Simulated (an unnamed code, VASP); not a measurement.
Given: the input of a run of the unnamed code on Co.

Contents of input.yaml:

```yaml
crystal:
  lattice:
    - [2.4705617809, 0.0, 0.0]
    - [-1.2352808905, 2.1395692639, 0.0]
    - [0.0, 0.0, 8.0882338]
  atoms:
    - { symbol: Co, position: [0.6666666667, 0.3333333333, 0.75], spin: 2.0 }
    - { symbol: Co, position: [0.0, 0.0, 0.5], spin: 2.0 }
    - { symbol: Co, position: [0.3333333333, 0.6666666667, 0.25], spin: 2.0 }
    - { symbol: Co, position: [0.0, 0.0, 0.0], spin: 2.0 }
hamiltonian:
  xc: pbe
  pseudopotentials: { kind: paw }
magnetization:
  spin_polarized: true
kpoints:
  mp_grid: { grid: [12, 12, 4] }
scf:
  occupations: { method: gaussian, width: 0.016 }
output:
  forces: true
  stress: true
  eigenvalues: true
```

Potentials or basis: unnamed-code PAW.

The run is started by

```bash
$ dft run input.yaml --threads 2 --pin off --max-ram 5632MiB --backend cpu --events-out ev --progress --plain --runs-dir out
```

Q: Translate it to VASP 6.6.1. Potentials there: VASP PAW PBE potentials, release 64 (Co).

A: As run (the cutoff follows the program's own potentials):

The input INCAR:

```
PREC     = Accurate       # precision mode
ENCUT    = 600            # plane-wave cutoff, eV
EDIFF    = 1E-6           # SCF threshold, eV
ISMEAR   = 0              # smearing method
SIGMA    = 0.016          # smearing width, eV
LREAL    = F              # projectors in reciprocal space
LASPH    = T              # aspherical terms in the spheres
NELM     = 200            # most SCF steps
ALGO     = Normal         # electronic algorithm
ISIF     = 2              # what is computed and relaxed
LWAVE    = F              # write WAVECAR
LCHARG   = T              # write CHGCAR
ISPIN    = 2              # spin polarisation
MAGMOM   = 2 2 2 2        # initial moments
LORBIT   = 11             # projections on sites
LMAXMIX  = 4              # l up to which the mixer works
GGA      = PE             # functional
LELF     = T              # ELF
LVHAR    = T            
NBANDS   = 30             # bands
GGA_COMPAT= F
```

KPOINTS

```
Automatic mesh
0
Gamma
  12 12 4
```

The input POSCAR:

```
Co
1.0
    2.4705617809      0.0000000000      0.0000000000
   -1.2352808905      2.1395692639      0.0000000000
    0.0000000000      0.0000000000      8.0882338000
Co
4
Direct
    0.6666666667      0.3333333333      0.7500000000
    0.0000000000      0.0000000000      0.5000000000
    0.3333333333      0.6666666667      0.2500000000
    0.0000000000      0.0000000000      0.0000000000
```

Potentials or basis: VASP PAW PBE potentials, release 64 (Co).

The run is started by

```bash
$ cat potpaw_PBE.64/Co/POTCAR > POTCAR
$ mpirun -np 1 vasp_std > vasp.out
```

Both were run:

|  | VASP | unnamed code | unnamed code less VASP |
| --- | --- | --- | --- |
| gap on the k mesh at the Fermi level (eV) | none | none | - |
| pressure (GPa) | 3.7 | 4.7 | +0.99 |
| traceless stress, the component that is largest in VASP (GPa) | -2.90 | -3.14 | -0.240 |
| net moment per atom (μB) | 1.65 | 1.65 | +0.009 |
| size of the moment on the site where the two differ most (μB) | 1.67 | 1.74 | +0.066 |

Site moments also hang on the region over which each program counts them. A gap of «none» marks a metal or a gap that the smearing closes. With one functional, cell and mesh, what is left measures potentials, basis and numerics. VASP's potentials hold 36 valence electrons a cell and the unnamed code's 68, so a difference there can come from the potentials and not from the codes.

Run times:

|  | unnamed code | VASP |
| --- | --- | --- |
| wall time | 3.5 s | not given |
| run on | 2 threads | 1 core |
| processor | AMD EPYC 9R45 (Zen 5) | virtual AMD Turin |
| launch command | `dft run input.yaml --threads 2 --pin off --max-ram 5632MiB --backend cpu --events-out ev --progress --plain --runs-dir out` | `mpirun -np 1 vasp_std > vasp.out` |

Each time is that of a single run on a host shared with other jobs, which can slow it. A run may also have computed things that aren't shown. The unnamed code was a development build. These times show the scale of the cost.
